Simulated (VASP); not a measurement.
# In (I4/mmm) in VASP: single point with PBEsol+D4

Aim: the single point of In with PBEsol+D4.

Everything below comes from runs of VASP 6.6.1. Logs are shortened: lines on timing, memory, paths and dates and some standing lists are left out, and cuts for length are marked.

## Step 1: The cell of the first run

It takes space group I4/mmm (No. 139, tetragonal). Conventional cell: a = 4.651 Å, b = 4.651 Å, c = 9.001 Å, α = 90.00°, β = 90.00°, γ = 90.00°. In (site symmetry -4m2) has 8 In at 3.24 to 3.29 Å within 4.3 Å. Within 4.3 Å of In (site symmetry 4/mmm) lie 8 In at 3.24 Å.

## Step 2: Single point, PBEsol+D4

Contents of INCAR:

```
PREC = Accurate
ENCUT = 500
EDIFF = 1E-6
ISMEAR = -1
SIGMA = 0.1
LREAL = False
LASPH = True
NELM = 120
ALGO = Normal
ISIF = 2
LWAVE = False
LCHARG = False
GGA = PS
IVDW = 13
NBANDS = 26
GGA_COMPAT = False
```

Contents of KPOINTS:

```
Automatic mesh
0
Gamma
  7 7 7
```

Contents of POSCAR:

```
In
1.0
   -2.3256960000      2.3256960000      4.5006020000
    2.3256960000     -2.3256960000      4.5006020000
    2.3256960000      2.3256960000     -4.5006020000
In
3
Direct
    0.7500000000      0.2500000000      0.5000000000
    0.2500000000      0.7500000000      0.5000000000
    0.5000000000      0.5000000000      0.0000000000
```

Potentials or basis: VASP PAW PBE potentials, release 64 (In_d).

On the command line:

```console
cat potpaw_PBE.64/In_d/POTCAR > POTCAR
mpirun -np 1 vasp_std > vasp.out
```

OUTCAR:

```text
PREC = Accurate
   ENCUT = 500
   EDIFF = 1E-6
   ISMEAR = -1
   LREAL = False
   LASPH = True
   NELM = 120
   ISIF = 2
   GGA = PS
   IVDW = 13

 ion  position               nearest neighbor table
   1  0.750  0.250  0.500-   3 3.24   3 3.24   3 3.24   3 3.24   2 3.29   2 3.29   2 3.29   2 3.29

   2  0.250  0.750  0.500-   3 3.24   3 3.24   3 3.24   3 3.24   1 3.29   1 3.29   1 3.29   1 3.29

   3  0.500  0.500  0.000-   2 3.24   1 3.24   2 3.24   1 3.24   1 3.24   2 3.24   1 3.24   2 3.24

  LATTYP: Found a body centered tetragonal cell.
 ALAT       =     4.6513920000
 C/A-ratio  =     1.9351634951

  Lattice vectors:

 A1 = (  -2.3256960000,   2.3256960000,   4.5006020000)
 A2 = (   2.3256960000,  -2.3256960000,   4.5006020000)
 A3 = (   2.3256960000,   2.3256960000,  -4.5006020000)

Analysis of symmetry for initial positions (statically):
=====================================================================
 Subroutine PRICEL returns:
 Original cell was already a primitive cell.

 Routine SETGRP: Setting up the symmetry group for a
 body centered tetragonal supercell.

 Subroutine GETGRP returns: Found 16 space group operations
 (whereof 16 operations were pure point group operations)
 out of a pool of 16 trial point group operations.

The static configuration has the point symmetry D_4h.

Analysis of symmetry for dynamics (positions and initial velocities):
=====================================================================
 Subroutine PRICEL returns:
 Original cell was already a primitive cell.

 Routine SETGRP: Setting up the symmetry group for a
 body centered tetragonal supercell.

 Subroutine GETGRP returns: Found 16 space group operations
 (whereof 16 operations were pure point group operations)
 out of a pool of 16 trial point group operations.

The dynamic configuration has the point symmetry D_4h.

 Subroutine INISYM returns: Found 16 space group operations
 (whereof 16 operations are pure point group operations),
 and found     1 'primitive' translations

----------------------------------------------------------------------------------------

                                     Primitive cell

  volume of cell :      97.3725

  direct lattice vectors                    reciprocal lattice vectors
    -2.325696000  2.325696000  4.500602000     0.000000000  0.214989405  0.111096249
     2.325696000 -2.325696000  4.500602000     0.214989405  0.000000000  0.111096249
     2.325696000  2.325696000 -4.500602000     0.214989405  0.214989405  0.000000000

  length of vectors
     5.574328850  5.574328850  5.574328850     0.241997564  0.241997564  0.304040933

  position of ions in fractional coordinates (direct lattice)
     0.750000000  0.250000000  0.500000000
     0.250000000  0.750000000  0.500000000
     0.500000000  0.500000000  0.000000000

  ion indices of the primitive-cell ions
   primitive index   ion index
                 1           1
                 2           2
                 3           3

----------------------------------------------------------------------------------------

 KPOINTS: Automatic mesh

Automatic generation of k-mesh.
 Grid dimensions read from file:
 generate k-points for:    7    7    7

 Generating k-lattice:

  Cartesian coordinates                     Fractional coordinates (reciprocal lattice)
     0.000000000  0.030712772  0.015870893     0.142857143 -0.000000000  0.000000000
     0.030712772  0.000000000  0.015870893    -0.000000000  0.142857143  0.000000000
     0.030712772  0.030712772  0.000000000     0.000000000  0.000000000  0.142857143

  Length of vectors
     0.034571081  0.034571081  0.043434419

  Shift w.r.t. Gamma in fractional coordinates (k-lattice)
     0.000000000  0.000000000  0.000000000

 Subroutine IBZKPT returns following result:
 ===========================================

 Found     40 irreducible k-points:

 Following reciprocal coordinates:
            Coordinates               Weight
  0.000000  0.000000  0.000000      1.000000
  0.142857  0.000000  0.000000      8.000000
  0.285714 -0.000000  0.000000      8.000000
  0.428571 -0.000000  0.000000      8.000000
  0.142857  0.142857  0.000000      8.000000
  0.285714  0.142857  0.000000     16.000000
[... 16 lines left out ...]
 -0.142857  0.285714  0.142857      8.000000
 -0.428571  0.428571  0.142857      8.000000
 [... further k-points ...]
   k-points           NKPTS =     40   k-points in BZ     NKDIM =     40   number of bands    NBANDS=     26
   number of dos      NEDOS =    301   number of ions     NIONS =      3
   total plane-waves  NPLWV =  74088
   dimension x,y,z NGX =    42 NGY =   42 NGZ =   42
   dimension x,y,z NGXF=    84 NGYF=   84 NGZF=   84
   ions per type =               3
   NGX,Y,Z   is equivalent  to a cutoff of  12.53, 12.53, 12.53 a.u.
   NGXF,Y,Z  is equivalent  to a cutoff of  25.05, 25.05, 25.05 a.u.
 SYSTEM =  unknown system
   PREC   = accura    normal or accurate (medium, high low for compatibility)
   ISTART =      0    job   : 0-new  1-cont  2-samecut
   ICHARG =      2    charge: 1-file 2-atom 10-const
   ISPIN  =      1    spin polarized calculation?
   LNONCOLLINEAR =      F non collinear calculations
   LSORBIT =      F    spin-orbit coupling
   LASPH  =      T    aspherical Exc in radial PAW
   ENCUT  =  500.0 eV  36.75 Ry    6.06 a.u.  10.16 10.16 10.16*2*pi/ulx,y,z
   NELM   =    120;   NELMIN=  2; NELMDL= -5     # of ELM steps
   EDIFF  = 0.1E-05   stopping-criterion for ELM
   LREAL  =      F    real-space projection
   EDIFFG = 0.1E-04   stopping-criterion for IOM
   NSW    =      0    number of steps for IOM
   IBRION =     -1    ionic relax: 0-MD 1-quasi-New 2-CG
   NFREE  =      0    steps in history (QN), initial steepest desc. (CG)
   ISIF   =      2    stress and relaxation
   ISYM   =      2    0-nonsym 1-usesym 2-fastsym
   POTIM  = 0.5000    time-step for ionic-motion
   TEBEG  =    0.0;   TEEND  =   0.0 temperature during run
   PSTRESS=    0.0 pullay stress
   NELECT =      39.0000    total number of electrons
   NUPDOWN=      -1.0000    fix difference up-down
   EMIN   =  10.00;   EMAX   =-10.00  energy-range for DOS
   EFERMI =   0.00;   METHOD = LEGACY
   ISMEAR =    -1;   SIGMA  =   0.10  broadening in eV -4-tet -1-fermi 0-gaus
   EFERMI_NEDOS =   21; number of points for ismear=-14 and -15
   IALGO  =     38    algorithm
   IMIX   =      4    mixing-type and parameters
     AMIX     =   0.40;   BMIX     =  1.00
     AMIX_MAG =   1.60;   BMIX_MAG =  1.00
  volume/ion in A,a.u.               =      32.46       219.03
  Fermi-wavevector in a.u.,A,eV,Ry     =   1.206751  2.280428 19.813445  1.456247
  Thomas-Fermi vector in A             =   2.342409
   LORBIT       =      0    0 simple, 1 ext, 2 COOP (PROOUT), +10 PAW based schemes
   GGA     = PS    functional components
   LHFCALC =     F    Hartree Fock is set to
   AEXX    =    0.0000 exact exchange contribution
   IVDW    =    13    specifies the selected vdW correction
   LEPSILON=     F    determine dielectric tensor
   LRPA    =     F    only Hartree local field effects (RPA)
 non-spin polarized calculation
  energy-cutoff  :      500.00
  volume of cell :       97.37
 maximum number of plane-waves:      2491
 NGX is ok and might be reduce to    42

 number of electron      38.9999995 magnetization

 Free energy of the ion-electron system (eV)
  ---------------------------------------------------
  ext. energy  EPLUGINS =         0.00000000
  ---------------------------------------------------
  free energy    TOTEN  =        -8.52054592 eV

  energy without entropy =       -8.46344607  energy(sigma->0) =       -8.49199600

 E-fermi :   5.0743     XC(G=0):  -9.2592

 val. band max:        5.0643735483   @ k =  -0.1429   0.4286   0.1429
 cond. band min:       5.0868140553   @ k =  -0.2857  -0.4286   0.2857
 fundamental gap:      0.0224405070
 Fermi energy:         5.0742594519

 k-point     1 :       0.0000    0.0000    0.0000
  band No.  band energies     occupation
      1      -9.6039      2.00000
      2      -9.5016      2.00000
      3      -9.4608      2.00000
      4      -9.4316      2.00000
      5      -9.4316      2.00000
      6      -9.3789      2.00000
[... 18 lines left out ...]
     25       8.7998      0.00000
     26       9.8372      0.00000

 k-point     2 :       0.1429    0.0000    0.0000
  band No.  band energies     occupation
      1      -9.5792      2.00000
      2      -9.4964      2.00000
      3      -9.4616      2.00000
      4      -9.4568      2.00000
      5      -9.4210      2.00000
      6      -9.3749      2.00000
[... 18 lines left out ...]
     25       9.3160      0.00000
     26      10.6328      0.00000

 k-point     3 :       0.2857   -0.0000    0.0000
  band No.  band energies     occupation
      1      -9.5123      2.00000
      2      -9.4957      2.00000
      3      -9.4894      2.00000
      4      -9.4222      2.00000
      5      -9.4071      2.00000
      6      -9.3557      2.00000
[... 18 lines left out ...]
     25       9.9174      0.00000
     26      10.3723      0.00000

 k-point     4 :       0.4286   -0.0000    0.0000
  band No.  band energies     occupation
      1      -9.5155      2.00000
      2      -9.4850      2.00000
      3      -9.4077      2.00000
      4      -9.4054      2.00000
      5      -9.3486      2.00000
      6      -9.3313      2.00000
[... 18 lines left out ...]
     25      10.2314      0.00000
     26      11.1561      0.00000

 k-point     5 :       0.1429    0.1429    0.0000
  band No.  band energies     occupation
      1      -9.5605      2.00000
      2      -9.5125      2.00000
      3      -9.4673      2.00000
      4      -9.4542      2.00000
      5      -9.4190      2.00000
      6      -9.3764      2.00000
[... 18 lines left out ...]
     25       9.5665      0.00000
     26       9.8721      0.00000

 k-point     6 :       0.2857    0.1429    0.0000
  band No.  band energies     occupation
      1      -9.5215      2.00000
      2      -9.5114      2.00000
      3      -9.4757      2.00000
      4      -9.4145      2.00000
      5      -9.3983      2.00000
      6      -9.3659      2.00000
[... 427 lines left out ...]
 k-point    21 :       0.4286    0.2857    0.1429
  band No.  band energies     occupation
      1      -9.4758      2.00000
      2      -9.4670      2.00000
      3      -9.4599      2.00000
      4      -9.4255      2.00000
      5      -9.3983      2.00000
      6      -9.3973      2.00000
[... 18 lines left out ...]
     25      12.6082      0.00000
     26      13.1850      0.00000

 k-point    22 :      -0.2857    0.2857    0.1429
  band No.  band energies     occupation
      1      -9.4888      2.00000
      2      -9.4712      2.00000
      3      -9.4230      2.00000
      4      -9.4095      2.00000
      5      -9.3876      2.00000
      6      -9.3547      2.00000
[... 18 lines left out ...]
     25       9.5033      0.00000
     26      11.8217      0.00000

 k-point    23 :      -0.1429    0.2857    0.1429
  band No.  band energies     occupation
      1      -9.4992      2.00000
      2      -9.4656      2.00000
      3      -9.4198      2.00000
      4      -9.4161      2.00000
      5      -9.3660      2.00000
      6      -9.3444      2.00000
[... 18 lines left out ...]
     25       9.6570      0.00000
     26      10.5445      0.00000

 k-point    24 :      -0.4286    0.4286    0.1429
  band No.  band energies     occupation
      1      -9.4982      2.00000
      2      -9.4543      2.00000
      3      -9.4471      2.00000
      4      -9.4350      2.00000
      5      -9.4254      2.00000
      6      -9.3711      2.00000
[... 18 lines left out ...]
     25      10.8050      0.00000
     26      11.2237      0.00000

 [... further k-points ...]

------------------------ aborting loop because EDIFF is reached ----------------------------------------

  DFT-D4 for vdW energy calculation

  Edisp (eV):   -0.51301

  FORCE on cell =-STRESS in cart. coord.  units (eV):
  Direction    XX          YY          ZZ          XY          YZ          ZX
  --------------------------------------------------------------------------------------
  -------------------------------------------------------------------------------------
  Total      -2.54863    -2.54863    -3.01988     0.00000     0.00000     0.00000
  in kB     -41.93540   -41.93540   -49.68945     0.00000     0.00000     0.00000
  external pressure =      -44.52 kB  Pullay stress =        0.00 kB

 VOLUME and BASIS-vectors are now :
 -----------------------------------------------------------------------------
  energy-cutoff  :      500.00
  volume of cell :       97.37
      direct lattice vectors                 reciprocal lattice vectors
    -2.325696000  2.325696000  4.500602000     0.000000000  0.214989405  0.111096249
     2.325696000 -2.325696000  4.500602000     0.214989405  0.000000000  0.111096249
     2.325696000  2.325696000 -4.500602000     0.214989405  0.214989405  0.000000000

 POSITION                                       TOTAL-FORCE (eV/Angst)
 -----------------------------------------------------------------------------------
      0.00000      2.32570      2.25030        -0.000000     -0.000000     -0.000000
      2.32570      0.00000      2.25030         0.000000      0.000000      0.000000
      0.00000      0.00000      4.50060        -0.000000     -0.000000     -0.000000
 -----------------------------------------------------------------------------------
    total drift:                               -0.000000      0.000000      0.000000

  FREE ENERGIE OF THE ION-ELECTRON SYSTEM (eV)
  ---------------------------------------------------
  free  energy   TOTEN  =        -9.0335542931 eV

  energy  without entropy=       -8.9764544426  energy(sigma->0) =       -9.00500437
```

Wall time 81 s (1 thread of Intel Xeon 8481C, shared host); peak memory 0.28 GiB.

Results:

- Free energy: -9.0336 eV
- Pressure: -4.5 GPa
- Band gap on the k mesh: zero (an odd number of electrons rules out a gap without spin polarisation)
- Dispersion energy per atom: -0.171 eV

Stress tensor (GPa, compression positive):
```
-4.19  0.00  0.00
 0.00 -4.19  0.00
 0.00  0.00 -4.97
```

Caveat: the cell stands under tension; the PAW data sets were made with another functional, which shifts forces and pressure a little; spin-orbit coupling is left out, which moves the levels of the heavy elements.

The gap in the log of VASP goes by the Fermi energy; the results here count the filled bands.